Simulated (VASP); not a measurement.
# SiO2 (P4_2/mnm) in VASP: single point with r2SCAN

Aim: the single point of SiO2 with r2SCAN.

Everything below comes from runs of VASP 6.6.1. Logs are shortened: lines on timing, memory, paths and dates and some standing lists are left out, and cuts for length are marked.

### 1 The cell of the first run

Symmetry: P4_2/mnm, No. 136, tetragonal system. Conventional cell: a = 4.177 Å, b = 4.177 Å, c = 2.665 Å, α = 90.00°, β = 90.00°, γ = 90.00°. Within 2.3 Å of Si (site symmetry mmm) lie 6 O at 1.76 to 1.81 Å. O (site symmetry m2m) has 3 Si at 1.76 to 1.81 Å and 1 O at 2.29 Å within 2.3 Å.

### 2 Single point, r2SCAN

File POSCAR:

```
SiO2
1.0
    4.1773000000      0.0000000000      0.0000000000
    0.0000000000      4.1773000000      0.0000000000
    0.0000000000      0.0000000000      2.6652000000
Si O
2 4
Direct
    0.0000000000      0.0000000000      0.0000000000
    0.5000000000      0.5000000000      0.5000000000
    0.3059000000      0.3059000000      0.0000000000
    0.1941000000      0.8059000000      0.5000000000
    0.6941000000      0.6941000000      0.0000000000
    0.8059000000      0.1941000000      0.5000000000
```

File INCAR.step1:

```
PREC = Accurate
ENCUT = 660
ISMEAR = 0
SIGMA = 0.1
LREAL = False
LASPH = True
NELM = 120
NBANDS = 25
GGA = PE
ALGO = Normal
EDIFF = 1E-5
LWAVE = True
LCHARG = False
GGA_COMPAT = False
```

File INCAR.step2:

```
PREC = Accurate
ENCUT = 660
EDIFF = 1E-6
ISMEAR = 0
SIGMA = 0.1
LREAL = False
LASPH = True
NELM = 120
ALGO = Normal
ISIF = 2
LWAVE = False
LCHARG = True
METAGGA = R2SCAN
LMIXTAU = True
LELF = True
LVHAR = True
NBANDS = 25
ISTART = 1
GGA_COMPAT = False
```

File KPOINTS:

```
regular mesh
0
Gamma
  4 4 6
```

Potentials or basis: VASP PAW PBE potentials, release 64 (Si, O).

On the command line:

```sh
cat potpaw_PBE.64/Si/POTCAR potpaw_PBE.64/O/POTCAR > POTCAR
cp INCAR.step1 INCAR
mpirun -np 1 vasp_std > vasp.out
cp INCAR.step2 INCAR
mpirun -np 1 vasp_std > vasp.out
```

OUTCAR:

```text
PREC = Accurate
   ENCUT = 660
   EDIFF = 1E-6
   ISMEAR = 0
   LREAL = False
   LASPH = True
   NELM = 120
   ISIF = 2
   METAGGA = R2SCAN
   ISTART = 1

 ion  position               nearest neighbor table
   1  0.000  0.000  0.000-   4 1.76   6 1.76   4 1.76   6 1.76   5 1.81   3 1.81
   2  0.500  0.500  0.500-   3 1.76   5 1.76   3 1.76   5 1.76   4 1.81   6 1.81
   3  0.306  0.306  0.000-   2 1.76   2 1.76   1 1.81
   4  0.194  0.806  0.500-   1 1.76   1 1.76   2 1.81
   5  0.694  0.694  0.000-   2 1.76   2 1.76   1 1.81
   6  0.806  0.194  0.500-   1 1.76   1 1.76   2 1.81

  LATTYP: Found a simple tetragonal cell.
 ALAT       =     4.1773000000
 C/A-ratio  =     0.6380197735

  Lattice vectors:

 A1 = (   4.1773000000,   0.0000000000,   0.0000000000)
 A2 = (   0.0000000000,   4.1773000000,   0.0000000000)
 A3 = (   0.0000000000,   0.0000000000,   2.6652000000)

Analysis of symmetry for initial positions (statically):
=====================================================================
 Subroutine PRICEL returns:
 Original cell was already a primitive cell.

 Routine SETGRP: Setting up the symmetry group for a
 simple tetragonal supercell.

 Subroutine GETGRP returns: Found 16 space group operations
 (whereof  8 operations were pure point group operations)
 out of a pool of 16 trial point group operations.

The static configuration has the point symmetry D_2h.
 The point group associated with its full space group is D_4h.

Analysis of symmetry for dynamics (positions and initial velocities):
=====================================================================
 Subroutine PRICEL returns:
 Original cell was already a primitive cell.

 Routine SETGRP: Setting up the symmetry group for a
 simple tetragonal supercell.

 Subroutine GETGRP returns: Found 16 space group operations
 (whereof  8 operations were pure point group operations)
 out of a pool of 16 trial point group operations.

The dynamic configuration has the point symmetry D_2h.
 The point group associated with its full space group is D_4h.

 Subroutine INISYM returns: Found 16 space group operations
 (whereof  8 operations are pure point group operations),
 and found     1 'primitive' translations

----------------------------------------------------------------------------------------

                                     Primitive cell

  volume of cell :      46.5073

  direct lattice vectors                    reciprocal lattice vectors
     4.177300000  0.000000000  0.000000000     0.239389079  0.000000000  0.000000000
     0.000000000  4.177300000  0.000000000     0.000000000  0.239389079  0.000000000
     0.000000000  0.000000000  2.665200000     0.000000000  0.000000000  0.375206363

  length of vectors
     4.177300000  4.177300000  2.665200000     0.239389079  0.239389079  0.375206363

  position of ions in fractional coordinates (direct lattice)
     0.000000000  0.000000000  0.000000000
     0.500000000  0.500000000  0.500000000
     0.305900000  0.305900000  0.000000000
     0.194100000  0.805900000  0.500000000
     0.694100000  0.694100000  0.000000000
     0.805900000  0.194100000  0.500000000

  ion indices of the primitive-cell ions
   primitive index   ion index
                 1           1
                 2           2
                 3           3
                 4           4
                 5           5
                 6           6

----------------------------------------------------------------------------------------

 KPOINTS: regular mesh

Automatic generation of k-mesh.
 Grid dimensions read from file:
 generate k-points for:    4    4    6

 Generating k-lattice:

  Cartesian coordinates                     Fractional coordinates (reciprocal lattice)
     0.059847270  0.000000000  0.000000000     0.250000000  0.000000000  0.000000000
     0.000000000  0.059847270  0.000000000     0.000000000  0.250000000  0.000000000
     0.000000000  0.000000000  0.062534394     0.000000000  0.000000000  0.166666667

  Length of vectors
     0.059847270  0.059847270  0.062534394

  Shift w.r.t. Gamma in fractional coordinates (k-lattice)
     0.000000000  0.000000000  0.000000000

 Subroutine IBZKPT returns following result:
 ===========================================

 Found     24 irreducible k-points:

 Following reciprocal coordinates:
            Coordinates               Weight
  0.000000  0.000000  0.000000      1.000000
  0.250000  0.000000  0.000000      4.000000
  0.500000  0.000000  0.000000      2.000000
  0.250000  0.250000  0.000000      4.000000
  0.500000  0.250000  0.000000      4.000000
  0.500000  0.500000  0.000000      1.000000
[... 16 lines left out ...]
  0.500000  0.250000  0.500000      4.000000
  0.500000  0.500000  0.500000      1.000000
   k-points           NKPTS =     24   k-points in BZ     NKDIM =     24   number of bands    NBANDS=     25
   number of dos      NEDOS =    301   number of ions     NIONS =      6
   total plane-waves  NPLWV =  31104
   dimension x,y,z NGX =    36 NGY =   36 NGZ =   24
   dimension x,y,z NGXF=    72 NGYF=   72 NGZF=   48
   ions per type =               2   4
   NGX,Y,Z   is equivalent  to a cutoff of  14.33, 14.33, 14.97 a.u.
   NGXF,Y,Z  is equivalent  to a cutoff of  28.65, 28.65, 29.94 a.u.
 SYSTEM =  unknown system
   PREC   = accura    normal or accurate (medium, high low for compatibility)
   ISTART =      1    job   : 0-new  1-cont  2-samecut
   ICHARG =      0    charge: 1-file 2-atom 10-const
   ISPIN  =      1    spin polarized calculation?
   LNONCOLLINEAR =      F non collinear calculations
   LSORBIT =      F    spin-orbit coupling
   LASPH  =      T    aspherical Exc in radial PAW
   ENCUT  =  660.0 eV  48.51 Ry    6.96 a.u.   8.75  8.75  5.58*2*pi/ulx,y,z
   NELM   =    120;   NELMIN=  2; NELMDL=  0     # of ELM steps
   EDIFF  = 0.1E-05   stopping-criterion for ELM
   LREAL  =      F    real-space projection
   EDIFFG = 0.1E-04   stopping-criterion for IOM
   NSW    =      0    number of steps for IOM
   IBRION =     -1    ionic relax: 0-MD 1-quasi-New 2-CG
   NFREE  =      0    steps in history (QN), initial steepest desc. (CG)
   ISIF   =      2    stress and relaxation
   ISYM   =      2    0-nonsym 1-usesym 2-fastsym
   POTIM  = 0.5000    time-step for ionic-motion
   TEBEG  =    0.0;   TEEND  =   0.0 temperature during run
   PSTRESS=    0.0 pullay stress
   NELECT =      32.0000    total number of electrons
   NUPDOWN=      -1.0000    fix difference up-down
   EMIN   =  10.00;   EMAX   =-10.00  energy-range for DOS
   EFERMI =   0.00;   METHOD = LEGACY
   ISMEAR =     0;   SIGMA  =   0.10  broadening in eV -4-tet -1-fermi 0-gaus
   EFERMI_NEDOS =   21; number of points for ismear=-14 and -15
   IALGO  =     38    algorithm
   IMIX   =      4    mixing-type and parameters
     AMIX     =   0.40;   BMIX     =  1.00
     AMIX_MAG =   1.60;   BMIX_MAG =  1.00
  volume/ion in A,a.u.               =       7.75        52.31
  Fermi-wavevector in a.u.,A,eV,Ry     =   1.445277  2.731178 28.420200  2.088826
  Thomas-Fermi vector in A             =   2.563477
   LORBIT       =      0    0 simple, 1 ext, 2 COOP (PROOUT), +10 PAW based schemes
   METAGGA = R2SCAN    functional components
   LHFCALC =     F    Hartree Fock is set to
   AEXX    =    0.0000 exact exchange contribution
   IVDW    =     0    specifies the selected vdW correction
   LEPSILON=     F    determine dielectric tensor
   LRPA    =     F    only Hartree local field effects (RPA)
 non-spin polarized calculation
 Gauss-broadening in eV      SIGMA  =   0.10
  energy-cutoff  :      660.00
  volume of cell :       46.51
 maximum number of plane-waves:      1835
 NGX is ok and might be reduce to    36

 number of electron      32.0000002 magnetization

 Free energy of the ion-electron system (eV)
  ---------------------------------------------------
  ext. energy  EPLUGINS =         0.00000000
  ---------------------------------------------------
  free energy    TOTEN  =       -58.81266129 eV

  energy without entropy =      -58.81266129  energy(sigma->0) =      -58.81266129

 E-fermi :   8.3802     XC(G=0): -12.8942

 val. band max:        7.8574437762   @ k =   0.0000   0.0000   0.0000
 cond. band min:      14.4545969353   @ k =   0.0000   0.0000   0.0000
 fundamental gap:      6.5971531591
 Fermi energy:         8.3801952784

 k-point     1 :       0.0000    0.0000    0.0000
  band No.  band energies     occupation
      1     -15.7255      2.00000
      2     -12.1201      2.00000
      3     -12.1201      2.00000
      4     -11.8461      2.00000
      5      -3.2193      2.00000
      6       1.3187      2.00000
[... 17 lines left out ...]
     24      23.4631      0.00000
     25      24.9010      0.00000

 k-point     2 :       0.2500    0.0000    0.0000
  band No.  band energies     occupation
      1     -15.3970      2.00000
      2     -13.1856      2.00000
      3     -11.9613      2.00000
      4     -11.4452      2.00000
      5      -2.7682      2.00000
      6      -0.0066      2.00000
[... 17 lines left out ...]
     24      22.6341      0.00000
     25      24.4794      0.00000

 k-point     3 :       0.5000    0.0000    0.0000
  band No.  band energies     occupation
      1     -14.4745      2.00000
      2     -14.4745      2.00000
      3     -11.6076      2.00000
      4     -11.6076      2.00000
      5      -1.6169      2.00000
      6      -1.6169      2.00000
[... 17 lines left out ...]
     24      22.6252      0.00000
     25      24.0663      0.00000

 k-point     4 :       0.2500    0.2500    0.0000
  band No.  band energies     occupation
      1     -15.0897      2.00000
      2     -13.3508      2.00000
      3     -12.2986      2.00000
      4     -11.5171      2.00000
      5      -2.2234      2.00000
      6       0.1000      2.00000
[... 17 lines left out ...]
     24      22.1701      0.00000
     25      24.2527      0.00000

 k-point     5 :       0.5000    0.2500    0.0000
  band No.  band energies     occupation
      1     -14.2584      2.00000
      2     -14.2584      2.00000
      3     -11.9979      2.00000
      4     -11.9979      2.00000
      5      -1.0010      2.00000
      6      -1.0010      2.00000
[... 17 lines left out ...]
     24      23.1495      0.00000
     25      23.3137      0.00000

 k-point     6 :       0.5000    0.5000    0.0000
  band No.  band energies     occupation
      1     -13.9515      2.00000
      2     -13.9515      2.00000
      3     -12.4673      2.00000
      4     -12.4673      2.00000
      5      -0.1679      2.00000
      6      -0.1679      2.00000
[... 17 lines left out ...]
     24      22.6123      0.00000
     25      23.5383      0.00000
[... 393 lines left out ...]
 k-point    21 :       0.5000    0.0000    0.5000
  band No.  band energies     occupation
      1     -12.7900      2.00000
      2     -12.7900      2.00000
      3     -11.5941      2.00000
      4     -11.5941      2.00000
      5      -1.6505      2.00000
      6      -1.6505      2.00000
[... 17 lines left out ...]
     24      23.6167      0.00000
     25      23.7854      0.00000

 k-point    22 :       0.2500    0.2500    0.5000
  band No.  band energies     occupation
      1     -12.8834      2.00000
      2     -12.8065      2.00000
      3     -11.5712      2.00000
      4     -11.4375      2.00000
      5      -2.6256      2.00000
      6      -1.5873      2.00000
[... 17 lines left out ...]
     24      23.6563      0.00000
     25      23.8289      0.00000

 k-point    23 :       0.5000    0.2500    0.5000
  band No.  band energies     occupation
      1     -12.7544      2.00000
      2     -12.7544      2.00000
      3     -11.5708      2.00000
      4     -11.5708      2.00000
      5      -2.5423      2.00000
      6      -2.5423      2.00000
[... 17 lines left out ...]
     24      22.6259      0.00000
     25      24.6671      0.00000

 k-point    24 :       0.5000    0.5000    0.5000
  band No.  band energies     occupation
      1     -12.7178      2.00000
      2     -12.7178      2.00000
      3     -11.5474      2.00000
      4     -11.5474      2.00000
      5      -3.0503      2.00000
      6      -3.0503      2.00000
[... 17 lines left out ...]
     24      22.9821      0.00000
     25      25.0086      0.00000

------------------------ aborting loop because EDIFF is reached ----------------------------------------

  FORCE on cell =-STRESS in cart. coord.  units (eV):
  Direction    XX          YY          ZZ          XY          YZ          ZX
  --------------------------------------------------------------------------------------
  -------------------------------------------------------------------------------------
  Total        0.3207874      0.3207874      0.6633363      0.0000000      0.0000000      0.0000000
  in kB       11.0511322     11.0511322     22.8519475      0.0000000      0.0000000      0.0000000
  external PRESSURE =      14.9847373 kB  Pullay stress =       0.0000000 kB

 VOLUME and BASIS-vectors are now :
 -----------------------------------------------------------------------------
  energy-cutoff  :      660.00
  volume of cell :       46.51
      direct lattice vectors                 reciprocal lattice vectors
     4.177300000  0.000000000  0.000000000     0.239389079  0.000000000  0.000000000
     0.000000000  4.177300000  0.000000000     0.000000000  0.239389079  0.000000000
     0.000000000  0.000000000  2.665200000     0.000000000  0.000000000  0.375206363

 POSITION                                       TOTAL-FORCE (eV/Angst)
 -----------------------------------------------------------------------------------
      0.00000      0.00000      0.00000         0.000000      0.000000      0.000000
      2.08865      2.08865      1.33260         0.000000      0.000000      0.000000
      1.27784      1.27784      0.00000        -0.012343     -0.012343     -0.000000
      0.81081      3.36649      1.33260         0.012343     -0.012343     -0.000000
      2.89946      2.89946      0.00000         0.012343      0.012343      0.000000
      3.36649      0.81081      1.33260        -0.012343      0.012343      0.000000
 -----------------------------------------------------------------------------------
    total drift:                                0.000000      0.000000     -0.000000

  FREE ENERGIE OF THE ION-ELECTRON SYSTEM (eV)
  ---------------------------------------------------
  free  energy   TOTEN  =       -58.8126612944 eV

  energy  without entropy=      -58.8126612944  energy(sigma->0) =      -58.81266129
```

Run time: 1.8 min. Hardware: 1 thread of Intel Xeon 8481C, shared host; peak memory 0.18 GiB.

What came out:

| Item | Value |
| --- | --- |
| Free energy | -58.8127 eV |
| Pressure | 1.5 GPa |
| Largest force | 0.017 eV/Å |
| Band gap on the k mesh | 6.60 eV |

Forces on the atoms (eV/Å):
```
Si   0.000  0.000  0.000
Si   0.000  0.000  0.000
O   -0.012 -0.012  0.000
O    0.012 -0.012  0.000
O    0.012  0.012  0.000
O   -0.012  0.012  0.000
```

Stress tensor (GPa, compression positive):
```
1.11 0.00 0.00
0.00 1.11 0.00
0.00 0.00 2.29
```

Levels at points of the mesh, in eV from the valence-band top:
```csv
k point,band 13,band 14,band 15,band 16,band 17,band 18,band 19,band 20
"(0.00, 0.00, 0.00)",-2.52,-0.89,-0.89,0.00,6.60,7.66,9.51,9.51
"(0.50, 0.00, 0.00)",-2.73,-2.73,-1.08,-1.08,8.77,8.77,10.09,10.09
"(0.50, 0.50, 0.00)",-2.70,-2.70,-2.34,-2.34,8.46,8.46,11.10,11.10
"(0.00, 0.00, 0.50)",-3.13,-3.13,-2.73,-2.73,10.21,10.21,13.79,13.79
"(0.50, 0.00, 0.50)",-2.32,-2.32,-1.81,-1.81,9.86,9.86,10.95,10.95
"(0.50, 0.50, 0.50)",-1.79,-1.79,-1.62,-1.62,8.21,8.21,12.05,12.05
```

Caveat: the PAW data sets were made with another functional, which shifts forces and pressure a little. r2SCAN opens gaps a little over a GGA but as a rule still falls short of measured ones.
